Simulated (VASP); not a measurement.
Input of a VASP 6.6.1 run:

INCAR

```
ALGO = Normal ; DIPOL = 0.5 0.5 0.500
EDIFF = 1E-6 ; ENCUT = 400
GGA = PE ; GGA_COMPAT = False
IDIPOL = 3 ; ISIF = 2
ISMEAR = 0 ; IVDW = 12
LASPH = True ; LCHARG = True
LDIPOL = True ; LELF = True
LREAL = False ; LVACPOTAV = True
LVHAR = True ; LWAVE = False
NBANDS = 20 ; NELM = 120
NELMDL = -8 ; PREC = Accurate
SIGMA = 0.02
```

Contents of KPOINTS:

```
k-points
0
Gamma
  9 9 1
```

POSCAR

```
Te2Mo
1.0
    3.5750000000      0.0000000000      0.0000000000
   -1.7875000000      3.0960408185      0.0000000000
    0.0000000000      0.0000000000     32.0000000000
Mo Te
1 2
Direct
    0.0000000000      0.0000000000      0.5000000000
    0.3333333333      0.6666666667      0.5523437500
    0.3333333333      0.6666666667      0.4476562500
```

Potentials or basis: VASP PAW PBE potentials, release 64 (Mo_sv, Te).

The run is started by

```console
$ cat potpaw_PBE.64/Mo_sv/POTCAR potpaw_PBE.64/Te/POTCAR > POTCAR
$ mpirun -np 1 vasp_std > vasp.out
```

Estimate the largest force.

1.873 eV/Å.

What does it give for the dispersion energy per atom?

-0.397 eV.

What does it give for the band gap on the k mesh?

0.84 eV (least direct gap 0.88 eV).

What does it give for the ionisation potential of the upper face?

5.19 eV.

Forces on the atoms (eV/Å):
```
Mo   0.000  0.000  0.000
Te   0.000  0.000  1.873
Te   0.000  0.000 -1.873
```

Caveat: spin-orbit coupling is left out, which moves the levels of the heavy elements.

The PBE+D3(BJ) single point behind this (3 atoms in its input) took 3.8 min (wall time) on one MPI rank of Intel Xeon 8259CL. The host was shared with other jobs, which can slow a run.
